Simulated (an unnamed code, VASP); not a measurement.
WSe2 in VASP and in the unnamed code

The input INCAR:

```
PREC = Accurate ; ENCUT = 520
EDIFF = 1E-6 ; ISMEAR = 0
SIGMA = 0.05 ; LREAL = False
LASPH = True ; NELM = 80
ALGO = Normal ; ISIF = 2
LWAVE = False ; LCHARG = False
LDIPOL = True ; IDIPOL = 3
DIPOL = 0.5 0.5 0.398 ; GGA = PE
IVDW = 12 ; NBANDS = 35
```

File KPOINTS:

```
regular mesh
0
Gamma
  9 9 1
```

File POSCAR:

```
WSe2
1.0
    3.2854928007      0.0000000000      0.0000000000
   -1.6427464003      2.8453202293      0.0000000000
    0.0000000000      0.0000000000     24.2386464730
Se W
4 2
Direct
    0.3333333333      0.6666666667      0.1856539310
    0.3333333333      0.6666666667      0.3246601763
    0.5000000000      1.0000000000      0.4715330639
    0.5000000000      1.0000000000      0.6105393092
    0.6666666667      0.3333333333      0.2551570536
    0.8333333333      0.6666666667      0.5410361865
```

Input for the unnamed code:

```yaml
crystal:
  lattice:
    - [3.2854928007, 0.0, 0.0]
    - [-1.6427464003, 2.8453202293, 0.0]
    - [0.0, 0.0, 24.238646473]
  atoms:
    - { symbol: Se, position: [0.3333333333, 0.6666666667, 0.185653931] }
    - { symbol: W, position: [0.6666666667, 0.3333333333, 0.2551570536] }
    - { symbol: Se, position: [0.3333333333, 0.6666666667, 0.3246601763] }
    - { symbol: Se, position: [0.5, 1.0, 0.4715330639] }
    - { symbol: W, position: [0.8333333333, 0.6666666667, 0.5410361865] }
    - { symbol: Se, position: [0.5, 1.0, 0.6105393092] }
basis:
  ecutwfc: 420
kpoints:
  mp_grid: { grid: [9, 9, 1] }
hamiltonian:
  xc: pbe
  pseudopotentials: { kind: paw, paw: { folder: soft_1 } }
  dispersion: d3bj
scf:
  occupations: { method: gaussian, width: 0.05 }
output:
  forces: true
  eigenvalues: true
efield:
  axis: 3
  dipole_correction: true
  ramp_width: 0.04
```

Alike in both runs: task single point; functional PBE; dispersion D3(BJ); k mesh 9 × 9 × 1; occupations gaussian, width 0.05 eV; no spin polarisation.

|  | VASP | unnamed code |
| --- | --- | --- |
| version | VASP 6.6.1 | unnamed code |
| potentials or method | VASP PAW PBE potentials, release 64 (Se, W_sv) | scalar-relativistic, plane waves, PAW |
| plane-wave cutoff (eV) | 520 | 420 |
| valence electrons in the cell | 52 | 92 |

```csv
,VASP,unnamed code,unnamed code less VASP
gap on the k mesh at the Fermi level (eV),1.54,1.54,-0.001
least direct gap on the mesh (eV),1.65,1.65,+0.004
rms of the force components (eV/Å),0.032,0.018,-0.0133
```

VASP's potentials hold 52 valence electrons a cell and the unnamed code's 92, so a difference there can come from the potentials and not from the codes.

Neither program's run includes spin-orbit coupling.

How long it took:

|  | VASP | unnamed code |
| --- | --- | --- |
| wall time | not given | 40 s |
| run on | 1 core | 1 thread |
| processor | AMD EPYC 7R13 (Zen 3) | Arm Neoverse V2 |
| launch command | `mpirun -np 1 vasp_std > vasp.out` | `dft run input.yaml --threads 1 --pin off --max-ram 3072MiB --backend cpu --events-out ev --progress --plain --runs-dir out` |

Each time is that of a single run on a shared host, so it is rough. A time includes anything else that the run computed. The unnamed code was a development build. These times show the scale of the cost.
